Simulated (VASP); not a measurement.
Crystal: CeO.

```
Ce O
1.0
     2.88810    0.00000    0.00000
     0.00000    2.88810    0.00000
     0.00000    0.00000    2.88810
Ce O
1 1
Direct
  0.00000 0.00000 0.00000
  0.50000 0.50000 0.50000
```

Base run:

| Property | Result |
| --- | --- |
| Program | VASP 6.6.1 |
| Functional | LDA |
| Potentials or basis | VASP PAW LDA potentials, release 64 (Ce, O) |
| Cutoff | 600 eV |
| k mesh | 7 × 7 × 7 |
| Occupations | gaussian, width 0.05 eV |
| Spin | collinear spin, ferromagnetic start |
| Starting moments | [0.5, 0.0] μB |
| Fixed moment | 0.5 μB |

Its results: pressure 25.5 GPa; site moments Ce +0.48; O -0.00 μB.

Question: The run is repeated on the same cell with these changes: fixed moment from 0.5 μB to 1.1 μB; moments at the start from [0.5, 0.0] to [1.1, 0.0]. What comes out?

Answer: Pressure 27.3 GPa; site moments Ce +1.04; O -0.00 μB.

Caveats: the magnetic or orbital state may not be the lowest; the cell stands under pressure; the total moment is fixed, so each spin has its own Fermi level and the state may be an excited one.

Of two timed runs behind this (LDA single point; inputs of 2 atoms), the shorter took 19 s of wall time and the longer 21 s, on one MPI rank of Intel Xeon 8481C. Launch command: `mpirun -np 1 vasp_std > vasp.out`. The hosts were shared with other jobs, which can slow a run.
